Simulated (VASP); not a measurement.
# TeP (Fd-3m) in VASP: notebook

The runs below take TeP through single point, relaxation of cell and atoms, with PBE.

Everything below comes from runs of VASP 6.6.1. Logs are shortened: lines on timing, memory, paths and dates and some standing lists are left out, and cuts for length are marked.

### 1 The cell of the first run

Symmetry: Fd-3m, No. 227, cubic system. The conventional cell has a = 7.057 Å, b = 7.057 Å, c = 7.057 Å, α = 90.00°, β = 90.00°, γ = 90.00°. Te (site symmetry -43m) has 4 Te at 3.06 Å and 10 P at 3.06 to 3.53 Å within 4.0 Å. P (site symmetry -43m) has 10 Te at 3.06 to 3.53 Å and 4 P at 3.06 Å within 4.0 Å.

The cell was generated, and may not be a known phase.

### 2 Single point, PBE

INCAR reads:

```
SYSTEM = TeP
ALGO = Normal ; EDIFF = 1E-6
ENCUT = 500 ; GGA = PE
GGA_COMPAT = .False. ; ISIF = 2
ISMEAR = 0 ; LASPH = .True.
LCHARG = .False. ; LREAL = .False.
LWAVE = .False. ; NBANDS = 19
NELM = 120 ; PREC = Accurate
SIGMA = 0.1
```

KPOINTS reads:

```
k-points
0
Gamma
  4 4 4
  0 0 0
```

POSCAR reads:

```
TeP
1.0
    0.0000000000      3.5286363919      3.5286363919
    3.5286363919      0.0000000000      3.5286363919
    3.5286363919      3.5286363919      0.0000000000
Te P
2 2
Direct
    0.5000000000      0.5000000000      0.5000000000
    0.7500000000      0.7500000000      0.7500000000
    0.0000000000      0.0000000000      0.0000000000
    0.2500000000      0.2500000000      0.2500000000
```

Potentials or basis: VASP PAW PBE potentials, release 64 (Te, P).

Started as:

```sh
> cat potpaw_PBE.64/Te/POTCAR potpaw_PBE.64/P/POTCAR > POTCAR
> mpirun -np 1 vasp_std > vasp.out
```

OUTCAR:

```text
SYSTEM = TeP
   EDIFF = 1E-6
   ENCUT = 500
   GGA = PE
   ISIF = 2
   ISMEAR = 0
   LASPH = .True.
   LREAL = .False.
   NELM = 120
   PREC = Accurate

 ion  position               nearest neighbor table
   1  0.500  0.500  0.500-   4 3.06   2 3.06   4 3.06   2 3.06   4 3.06   4 3.06   2 3.06   2 3.06

   2  0.750  0.750  0.750-   1 3.06   3 3.06   1 3.06   1 3.06   3 3.06   1 3.06   3 3.06   3 3.06

   3  0.000  0.000  0.000-   2 3.06   2 3.06   2 3.06   2 3.06
   4  0.250  0.250  0.250-   1 3.06   1 3.06   1 3.06   1 3.06

  LATTYP: Found a face centered cubic cell.
 ALAT       =     7.0572727838

  Lattice vectors:

 A1 = (   0.0000000000,   3.5286363919,   3.5286363919)
 A2 = (   3.5286363919,   0.0000000000,   3.5286363919)
 A3 = (   3.5286363919,   3.5286363919,   0.0000000000)

Analysis of symmetry for initial positions (statically):
=====================================================================
 Subroutine PRICEL returns:
 Original cell was already a primitive cell.

 Routine SETGRP: Setting up the symmetry group for a
 face centered cubic supercell.

 Subroutine GETGRP returns: Found 48 space group operations
 (whereof 24 operations were pure point group operations)
 out of a pool of 48 trial point group operations.

The static configuration has the point symmetry T_d .
 The point group associated with its full space group is O_h .

Analysis of symmetry for dynamics (positions and initial velocities):
=====================================================================
 Subroutine PRICEL returns:
 Original cell was already a primitive cell.

 Routine SETGRP: Setting up the symmetry group for a
 face centered cubic supercell.

 Subroutine GETGRP returns: Found 48 space group operations
 (whereof 24 operations were pure point group operations)
 out of a pool of 48 trial point group operations.

The dynamic configuration has the point symmetry T_d .
 The point group associated with its full space group is O_h .

 Subroutine INISYM returns: Found 48 space group operations
 (whereof 24 operations are pure point group operations),
 and found     1 'primitive' translations

----------------------------------------------------------------------------------------

                                     Primitive cell

  volume of cell :      87.8720

  direct lattice vectors                    reciprocal lattice vectors
     0.000000000  3.528636392  3.528636392    -0.141697796  0.141697796  0.141697796
     3.528636392  0.000000000  3.528636392     0.141697796 -0.141697796  0.141697796
     3.528636392  3.528636392  0.000000000     0.141697796  0.141697796 -0.141697796

  length of vectors
     4.990245442  4.990245442  4.990245442     0.245427782  0.245427782  0.245427782

  position of ions in fractional coordinates (direct lattice)
     0.500000000  0.500000000  0.500000000
     0.750000000  0.750000000  0.750000000
     0.000000000  0.000000000  0.000000000
     0.250000000  0.250000000  0.250000000

  ion indices of the primitive-cell ions
   primitive index   ion index
                 1           1
                 2           2
                 3           3
                 4           4

----------------------------------------------------------------------------------------

 KPOINTS: k-points

Automatic generation of k-mesh.
 Grid dimensions read from file:
 generate k-points for:    4    4    4

 Generating k-lattice:

  Cartesian coordinates                     Fractional coordinates (reciprocal lattice)
    -0.035424449  0.035424449  0.035424449     0.250000000  0.000000000  0.000000000
     0.035424449 -0.035424449  0.035424449     0.000000000  0.250000000  0.000000000
     0.035424449  0.035424449 -0.035424449     0.000000000  0.000000000  0.250000000

  Length of vectors
     0.061356946  0.061356946  0.061356946

  Shift w.r.t. Gamma in fractional coordinates (k-lattice)
     0.000000000  0.000000000  0.000000000

 Subroutine IBZKPT returns following result:
 ===========================================

 Found      8 irreducible k-points:

 Following reciprocal coordinates:
            Coordinates               Weight
  0.000000  0.000000  0.000000      1.000000
  0.250000  0.000000  0.000000      8.000000
  0.500000  0.000000  0.000000      4.000000
  0.250000  0.250000  0.000000      6.000000
  0.500000  0.250000  0.000000     24.000000
 -0.250000  0.250000  0.000000     12.000000
  0.500000  0.500000  0.000000      3.000000
 -0.250000  0.500000  0.250000      6.000000
   k-points           NKPTS =      8   k-points in BZ     NKDIM =      8   number of bands    NBANDS=     19
   number of dos      NEDOS =    301   number of ions     NIONS =      4
   total plane-waves  NPLWV =  46656
   dimension x,y,z NGX =    36 NGY =   36 NGZ =   36
   dimension x,y,z NGXF=    72 NGYF=   72 NGZF=   72
   ions per type =               2   2
   NGX,Y,Z   is equivalent  to a cutoff of  11.99, 11.99, 11.99 a.u.
   NGXF,Y,Z  is equivalent  to a cutoff of  23.99, 23.99, 23.99 a.u.
 SYSTEM =  TeP
   PREC   = accura    normal or accurate (medium, high low for compatibility)
   ISTART =      0    job   : 0-new  1-cont  2-samecut
   ICHARG =      2    charge: 1-file 2-atom 10-const
   ISPIN  =      1    spin polarized calculation?
   LNONCOLLINEAR =      F non collinear calculations
   LSORBIT =      F    spin-orbit coupling
   LASPH  =      T    aspherical Exc in radial PAW
   ENCUT  =  500.0 eV  36.75 Ry    6.06 a.u.   9.10  9.10  9.10*2*pi/ulx,y,z
   NELM   =    120;   NELMIN=  2; NELMDL= -5     # of ELM steps
   EDIFF  = 0.1E-05   stopping-criterion for ELM
   LREAL  =      F    real-space projection
   EDIFFG = 0.1E-04   stopping-criterion for IOM
   NSW    =      0    number of steps for IOM
   IBRION =     -1    ionic relax: 0-MD 1-quasi-New 2-CG
   NFREE  =      0    steps in history (QN), initial steepest desc. (CG)
   ISIF   =      2    stress and relaxation
   ISYM   =      2    0-nonsym 1-usesym 2-fastsym
   POTIM  = 0.5000    time-step for ionic-motion
   TEBEG  =    0.0;   TEEND  =   0.0 temperature during run
   PSTRESS=    0.0 pullay stress
   NELECT =      22.0000    total number of electrons
   NUPDOWN=      -1.0000    fix difference up-down
   EMIN   =  10.00;   EMAX   =-10.00  energy-range for DOS
   EFERMI =   0.00;   METHOD = LEGACY
   ISMEAR =     0;   SIGMA  =   0.10  broadening in eV -4-tet -1-fermi 0-gaus
   EFERMI_NEDOS =   21; number of points for ismear=-14 and -15
   IALGO  =     38    algorithm
   IMIX   =      4    mixing-type and parameters
     AMIX     =   0.40;   BMIX     =  1.00
     AMIX_MAG =   1.60;   BMIX_MAG =  1.00
  volume/ion in A,a.u.               =      21.97       148.25
  Fermi-wavevector in a.u.,A,eV,Ry     =   1.031808  1.949834 14.485135  1.064627
  Thomas-Fermi vector in A             =   2.165974
   LORBIT       =      0    0 simple, 1 ext, 2 COOP (PROOUT), +10 PAW based schemes
   GGA     = PE    functional components
   LHFCALC =     F    Hartree Fock is set to
   AEXX    =    0.0000 exact exchange contribution
   IVDW    =     0    specifies the selected vdW correction
   LEPSILON=     F    determine dielectric tensor
   LRPA    =     F    only Hartree local field effects (RPA)
 non-spin polarized calculation
 Gauss-broadening in eV      SIGMA  =   0.10
  energy-cutoff  :      500.00
  volume of cell :       87.87
 maximum number of plane-waves:      2252
   NGX = 19   NGY = 19   NGZ = 19

 number of electron      22.0000000 magnetization

 Free energy of the ion-electron system (eV)
  ---------------------------------------------------
  ext. energy  EPLUGINS =         0.00000000
  ---------------------------------------------------
  free energy    TOTEN  =       -13.94785411 eV

  energy without entropy =      -13.91774709  energy(sigma->0) =      -13.93280060

 E-fermi :   8.5284     XC(G=0): -10.5207

 val. band max:        8.2163742182   @ k =   0.2500   0.2500   0.0000
 cond. band min:       8.5935764545   @ k =   0.5000   0.2500   0.0000
 fundamental gap:      0.3772022364
 Fermi energy:         8.5283696733

 k-point     1 :       0.0000    0.0000    0.0000
  band No.  band energies     occupation
      1      -6.4087      2.00000
      2      -1.1825      2.00000
      3      -0.8415      2.00000
      4       1.2526      2.00000
      5       4.4451      2.00000
      6       4.4451      2.00000
      7       4.4451      2.00000
      8       4.7762      2.00000
      9       4.7762      2.00000
     10       4.7762      2.00000
     11       5.8199      2.00000
     12       5.8199      2.00000
     13       5.8199      2.00000
     14      11.2702      0.00000
     15      11.2702      0.00000
     16      12.4610      0.00000
     17      12.4610      0.00000
     18      12.4610      0.00000
     19      18.9787      0.00000

 k-point     2 :       0.2500    0.0000    0.0000
  band No.  band energies     occupation
      1      -5.9146      2.00000
      2      -2.1119      2.00000
      3      -1.1792      2.00000
      4       0.3830      2.00000
      5       3.6412      2.00000
      6       3.6412      2.00000
      7       3.8801      2.00000
      8       4.9021      2.00000
      9       4.9021      2.00000
     10       6.7217      2.00000
     11       6.7217      2.00000
     12       7.4491      2.00000
     13       8.6130      0.23129
     14       9.8787      0.00000
     15      11.6869      0.00000
     16      11.6869      0.00000
     17      13.0030      0.00000
     18      13.0030      0.00000
     19      17.8499      0.00000

 k-point     3 :       0.5000    0.0000    0.0000
  band No.  band energies     occupation
      1      -4.8955      2.00000
      2      -3.7297      2.00000
      3      -1.2079      2.00000
      4      -0.3451      2.00000
      5       3.4118      2.00000
      6       3.4118      2.00000
      7       4.3628      2.00000
      8       4.3628      2.00000
      9       5.8711      2.00000
     10       6.6403      2.00000
     11       9.2210      0.00000
     12       9.2210      0.00000
     13       9.3425      0.00000
     14       9.3425      0.00000
     15      10.4534      0.00000
     16      10.7296      0.00000
     17      16.5451      0.00000
     18      16.6579      0.00000
     19      16.6673      0.00000

 k-point     4 :       0.2500    0.2500    0.0000
  band No.  band energies     occupation
      1      -5.7452      2.00000
      2      -1.9894      2.00000
      3      -1.3729      2.00000
      4      -0.2227      2.00000
      5       2.5110      2.00000
      6       2.5110      2.00000
      7       5.4465      2.00000
      8       6.2371      2.00000
      9       6.2371      2.00000
     10       6.5567      2.00000
     11       6.6735      2.00000
     12       8.2164      1.99999
     13       8.2164      1.99999
     14      10.2742      0.00000
     15      10.8989      0.00000
     16      10.8989      0.00000
     17      11.9535      0.00000
     18      14.8065      0.00000
     19      17.3869      0.00000

 k-point     5 :       0.5000    0.2500    0.0000
  band No.  band energies     occupation
      1      -4.7164      2.00000
      2      -3.2253      2.00000
      3      -1.9416      2.00000
      4      -1.0667      2.00000
      5       2.2922      2.00000
      6       3.6508      2.00000
      7       4.5214      2.00000
      8       6.2215      2.00000
      9       6.7002      2.00000
     10       6.9920      2.00000
     11       8.5936      0.35644
     12       8.7837      0.00030
     13       9.3086      0.00000
     14      10.3662      0.00000
     15      10.6487      0.00000
     16      11.1095      0.00000
     17      14.3003      0.00000
     18      15.4361      0.00000
     19      16.2910      0.00000

 k-point     6 :      -0.2500    0.2500    0.0000
  band No.  band energies     occupation
      1      -5.1394      2.00000
      2      -2.7339      2.00000
      3      -2.0946      2.00000
      4      -0.5353      2.00000
      5       3.0525      2.00000
      6       3.8172      2.00000
      7       3.9016      2.00000
      8       6.0373      2.00000
      9       6.1320      2.00000
     10       6.8946      2.00000
     11       7.0944      2.00000
     12       8.1331      2.00000
     13      10.1031      0.00000
     14      10.2255      0.00000
     15      10.5546      0.00000
     16      11.8617      0.00000
     17      14.3770      0.00000
     18      16.1112      0.00000
     19      16.1874      0.00000

 k-point     7 :       0.5000    0.5000    0.0000
  band No.  band energies     occupation
      1      -3.9102      2.00000
      2      -3.9102      2.00000
      3      -1.6155      2.00000
      4      -1.6155      2.00000
      5       1.7803      2.00000
      6       1.7803      2.00000
      7       7.2682      2.00000
      8       7.2682      2.00000
      9       8.1933      2.00000
     10       8.1933      2.00000
     11       8.2049      2.00000
     12       8.2049      2.00000
     13       9.1080      0.00000
     14       9.1080      0.00000
     15      11.2959      0.00000
     16      11.2959      0.00000
     17      14.0004      0.00000
     18      14.0004      0.00000
     19      14.7333      0.00000

 k-point     8 :      -0.2500    0.5000    0.2500
  band No.  band energies     occupation
      1      -3.7762      2.00000
      2      -3.7762      2.00000
      3      -2.0798      2.00000
      4      -2.0798      2.00000
      5       3.5994      2.00000
      6       3.5994      2.00000
      7       4.3010      2.00000
      8       4.3010      2.00000
      9       8.5983      0.32243
     10       8.5983      0.32243
     11       8.6002      0.30989
     12       8.6002      0.30989
     13      10.1592      0.00000
     14      10.1592      0.00000
     15      10.1674      0.00000
     16      10.1674      0.00000
     17      15.6807      0.00000
     18      15.6808      0.00000
     19      16.0455      0.00000

------------------------ aborting loop because EDIFF is reached ----------------------------------------

  FORCE on cell =-STRESS in cart. coord.  units (eV):
  Direction    XX          YY          ZZ          XY          YZ          ZX
  --------------------------------------------------------------------------------------
  -------------------------------------------------------------------------------------
  Total       -0.0274513     -0.0274513     -0.0274513      0.0000000     -0.0000000      0.0000000
  in kB       -0.5005218     -0.5005218     -0.5005218      0.0000000     -0.0000000      0.0000000
  external PRESSURE =      -0.5005218 kB  Pullay stress =       0.0000000 kB

 VOLUME and BASIS-vectors are now :
 -----------------------------------------------------------------------------
  energy-cutoff  :      500.00
  volume of cell :       87.87
      direct lattice vectors                 reciprocal lattice vectors
     0.000000000  3.528636392  3.528636392    -0.141697796  0.141697796  0.141697796
     3.528636392  0.000000000  3.528636392     0.141697796 -0.141697796  0.141697796
     3.528636392  3.528636392  0.000000000     0.141697796  0.141697796 -0.141697796

 POSITION                                       TOTAL-FORCE (eV/Angst)
 -----------------------------------------------------------------------------------
      3.52864      3.52864      3.52864         0.000000     -0.000000     -0.000000
      5.29295      5.29295      5.29295        -0.000000     -0.000000      0.000000
      0.00000      0.00000      0.00000        -0.000000     -0.000000     -0.000000
      1.76432      1.76432      1.76432         0.000000      0.000000      0.000000
 -----------------------------------------------------------------------------------
    total drift:                                0.000000      0.000000      0.000000

  FREE ENERGIE OF THE ION-ELECTRON SYSTEM (eV)
  ---------------------------------------------------
  free  energy   TOTEN  =       -13.9478541117 eV

  energy  without entropy=      -13.9177470950  energy(sigma->0) =      -13.93280060
```

It took 22 s on 1 thread of Intel Xeon 8481C, shared host; peak memory 0.2 GiB.

Results:

```
Free energy            : -13.9479 eV
Pressure               : -0.1 GPa
Band gap on the k mesh : zero (bands 11 and 12 overlap by 3.40 eV)
```

Caveat: the k points lie up to 0.39 Å⁻¹ apart, too coarse for converged energies and pressures of a metal; spin-orbit coupling is left out, which moves the levels of the heavy elements.

(Part 1 of 2 ends here.)

The gap in the log of VASP goes by the Fermi energy; the results here count the filled bands.